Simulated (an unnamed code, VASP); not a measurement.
## Rb4NCl: VASP beside the unnamed code

```
Rb N Cl
1.0
     6.94286    0.00000    0.00000
     0.00000    6.94286    0.00000
     0.00000    0.00000    6.94286
Rb N Cl
4 1 1
Direct
  0.27179 0.27179 0.27179
  0.72821 0.72821 0.27179
  0.72821 0.27179 0.72821
  0.27179 0.72821 0.72821
  0.50000 0.50000 0.50000
  0.00000 0.00000 0.00000
```

Alike in both runs: functional PBE; k mesh 4 × 4 × 4; occupations gaussian, width 0.1 eV; collinear spin.

The unnamed code relaxed the structure, and its values are those at the end. VASP's run is a single point on that final structure, the one shown.

|  | VASP | unnamed code |
| --- | --- | --- |
| version | VASP 6.6.1 | unnamed code |
| potentials or method | VASP PAW PBE potentials, release 64 (Rb_sv, N, Cl) | scalar-relativistic, plane waves, PAW |
| plane-wave cutoff (eV) | 520 | 420 |
| valence electrons in the cell | 48 | 48 |

The unnamed code gave:

```
gap on the k mesh at the Fermi level (eV)                     : none
pressure (GPa)                                                : 0.1
rms of the force components (eV/Å)                            : 0.009
net moment per atom (μB)                                      : 0.10
size of the moment on the site where the two differ most (μB) : 0.78
```

Problem. Which values does VASP return?

Solution. gap on the k mesh at the Fermi level (eV): none; pressure (GPa): 0.1; rms of the force components (eV/Å): 0.003; net moment per atom (μB): 0.10; size of the moment on the site where the two differ most (μB): 0.56.

Site moments also hang on the region over which each program counts them. A gap of «none» marks a metal or a gap that the smearing closes.

Run times:

|  | VASP | unnamed code |
| --- | --- | --- |
| wall time | not given | 98 s |
| run on | 1 core | 1 thread |
| processor | AMD EPYC 9R45 (Zen 5) | Arm Neoverse V2 |
| launch command | `mpirun -np 1 vasp_std > vasp.out` | `dft run input.yaml --threads 1 --pin off --max-ram 2048MiB --backend cpu --events-out ev --progress --plain --runs-dir out` |

Each time is that of a single run on a shared host, so it is rough. The unnamed code's time covers its whole relaxation, of 5 steps. The unnamed code was a development build. These times show the scale of the cost.
